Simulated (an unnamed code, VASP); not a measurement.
C in VASP and in the unnamed code

```
C
1.0
     0.00000    1.94846    3.55607
     1.29017    0.00000    3.55607
     1.29017    1.94846    0.00000
C
2
Direct
  0.16670 0.83330 0.16670
  0.83330 0.16670 0.83330
```

Change from the starting cell: volume 8.939 Å^3 an atom, stretch along b over the lengths across it, relative to the relaxed cell 0.8724.

Alike in both runs: task single point; functional PBE; dispersion D3(BJ); k mesh 18 × 18 × 18; occupations gaussian, width 0.03 eV; no spin polarisation.

|  | VASP | unnamed code |
| --- | --- | --- |
| version | VASP 6.6.1 | unnamed code |
| potentials or method | VASP PAW PBE potentials, release 64 (C) | scalar-relativistic, plane waves, PAW |
| plane-wave cutoff (eV) | 520 | 520 |
| valence electrons in the cell | 8 | 8 |

The unnamed code gave:

```
gap on the k mesh at the Fermi level (eV)                     : 0.08
least direct gap on the mesh (eV)                             : 0.14
pressure (GPa)                                                : 26.4
traceless stress, the component that is largest in VASP (GPa) : 81.97
rms of the force components (eV/Å)                            : 1.801
```

What did VASP give for the same quantities?

gap on the k mesh at the Fermi level (eV): 0.08; least direct gap on the mesh (eV): 0.13; pressure (GPa): 26.9; traceless stress, the component that is largest in VASP (GPa): 82.43; rms of the force components (eV/Å): 1.814.

Atom by atom the forces differ by 0.013 eV/Å (rms over components).

Run times:

- unnamed code: 4.5 s of wall time on 1 thread of an AMD EPYC 9R45 (Zen 5), started by `dft run input.yaml --threads 1 --pin off --max-ram 2048MiB --backend cpu --events-out ev --progress --plain --runs-dir out`.

Each time is that of a single run on a host shared with other jobs, which can slow it. A run may also have computed things that aren't shown. The unnamed code was a development build.
